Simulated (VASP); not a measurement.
Write the native input for VASP 6.6.1 that does the following.

| Item | Value |
| --- | --- |
| Task | electric field gradients |
| Functional | PBE |
| Potentials or basis | VASP PAW PBE potentials, release 64 (Ti_sv, O) |
| Cutoff | 520 eV |
| k mesh | 7 × 7 × 10 |
| Occupations | fermi-dirac, width 0.05 eV |
| Spin | no spin polarisation |
| Dipole correction | no |
| Further INCAR settings | ALGO = Normal; EDIFF = 1e-08; NBANDS = 33 |

The structure of TiO2 lies in POSCAR:

```
TiO2
1.0
    4.5480600000      0.0000000000      0.0000000000
    0.0000000000      4.5480600000      0.0000000000
    0.0000000000      0.0000000000      2.9590000000
Ti O
2 4
Direct
    0.0000000000      0.0000000000      0.0000000000
    0.5000000000      0.5000000000      0.5000000000
    0.3060000000      0.3060000000      0.0000000000
    0.1940000000      0.8060000000      0.5000000000
    0.6940000000      0.6940000000      0.0000000000
    0.8060000000      0.1940000000      0.5000000000
```

This cell differs from its parent crystal: equal xx and yy strain of -1 %.

One way to write it, as run:

INCAR

```
SYSTEM = TiO2
PREC = Accurate
ENCUT = 520
EDIFF = 1E-8
ISMEAR = -1
SIGMA = 0.05
LREAL = .False.
LASPH = .True.
NELM = 60
ALGO = Normal
ISIF = 2
LWAVE = .False.
LCHARG = .False.
GGA = PE
LEFG = .True.
NBANDS = 33
```

KPOINTS

```
regular mesh
0
Gamma
  7 7 10
  0 0 0
```

Potentials or basis: VASP PAW PBE potentials, release 64 (Ti_sv, O).

Launch:

```sh
$ cat potpaw_PBE.64/Ti_sv/POTCAR potpaw_PBE.64/O/POTCAR > POTCAR
$ mpirun -np 1 vasp_std > vasp.out
```

Results of the run:

| Property | Result |
| --- | --- |
| Pressure | 10.9 GPa |
| Largest force | 0.355 eV/Å |
| Band gap on the k mesh | 1.94 eV |
| Largest electric field gradient by atom | Ti -24.7; O +20.4 V/Å² |

Caveat: the cell differs from its parent crystal (equal xx and yy strain of -1 %); the cell stands under pressure; without QUAD_EFG the Cq values of the log hold for a quadrupole moment of 1 mb, not for the nuclei.

Run time: 3.1 min on 1 thread of AMD EPYC 7R43 64-Core Processor (Zen 3) (shared host), peak memory 0.2 GiB.
